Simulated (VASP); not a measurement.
Here is a VASP 6.6.1 calculation.

File INCAR:

```
PREC     = Accurate       # precision mode
ENCUT    = 600            # plane-wave cutoff, eV
EDIFF    = 1E-6           # SCF threshold, eV
ISMEAR   = 0              # smearing method
SIGMA    = 0.1            # smearing width, eV
LREAL    = F              # projectors in reciprocal space
LASPH    = T              # aspherical terms in the spheres
NELM     = 80             # most SCF steps
ALGO     = Normal         # electronic algorithm
ISIF     = 3              # what is computed and relaxed
LWAVE    = F              # write WAVECAR
LCHARG   = F              # write CHGCAR
GGA      = PS             # functional
IBRION   = 2              # ionic algorithm
NSW      = 100            # ionic steps
EDIFFG   = -0.01          # ionic threshold
```

Contents of KPOINTS:

```
Automatic mesh
0
Gamma
  22 22 22
```

File POSCAR:

```
Rh
1.0
    2.4953247715      0.0000000000      0.0000000000
    0.0000000000      2.4953247715      0.0000000000
    0.0000000000      0.0000000000      2.4953247715
Rh
1
Direct
    0.0000000000      0.0000000000      0.0000000000
```

Potentials or basis: VASP PAW PBE potentials, release 64 (Rh_pv).

Command:

```sh
$ cat potpaw_PBE.64/Rh_pv/POTCAR > POTCAR
$ mpirun -np 1 vasp_std > vasp.out
```

(1) Estimate the relaxed cell.

(2) Estimate the band gap on the k mesh.

Results:

(1) a = 2.499 Å, b = 2.499 Å, c = 2.499 Å, α = 90.00°, β = 90.00°, γ = 90.00°.

(2) zero (an odd number of electrons rules out a gap without spin polarisation).

The PBEsol cell relaxation behind this needed 55 s (wall time) on one MPI rank of AMD EPYC 9R45 (Zen 5). The host was shared, so the time is rough.
